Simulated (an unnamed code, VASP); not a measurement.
**Br in VASP and in the unnamed code**

```
Br
1.0
     3.32809   -1.95172    0.00000
     3.32809    1.95172    0.00000
     0.00000    0.00000    8.47323
Br
4
Cartesian
  3.3281 -1.3298 1.0246
  3.3281 -0.6219 5.2612
  3.3281 1.3298 7.4486
  3.3281 0.6219 3.2120
```

Alike in both runs: task single point; functional LDA; k mesh 9 × 9 × 4; occupations methfessel-paxton of order 1, width 0.2 eV; no spin polarisation.

```csv
,VASP,unnamed code
version,VASP 6.6.1,unnamed code
potentials or method,"VASP PAW LDA potentials, release 64 (Br)","plane waves (420 eV) with PAW, scalar-relativistic"
plane-wave cutoff (eV),520,420
valence electrons in the cell,28,28
```

The unnamed code gave:

| Item | Value |
| --- | --- |
| pressure (GPa) | 0.0 |
| traceless stress, the component that is largest in VASP (GPa) | 0.06 |

**Question.** What did VASP give for the same quantities?

**Answer.** Pressure (GPa): 0.0; traceless stress, the component that is largest in VASP (GPa): -0.04.

The unnamed code warns that its potentials were made for another functional, while VASP's fit it. LDA's correlation is that of Perdew and Zunger in VASP and of Perdew and Wang (1992) in the unnamed code.

How long it took:

- unnamed code: 2.8 s of wall time on 2 threads of an Arm Neoverse V2, started by `dft run input.yaml --threads 2 --pin off --max-ram 5120MiB --backend cpu --events-out ev --progress --plain --runs-dir out`.

Each time is that of a single run on a host shared with other jobs, which can slow it. A time includes anything else that the run computed. The unnamed code was a development build. These times show the scale of the cost.
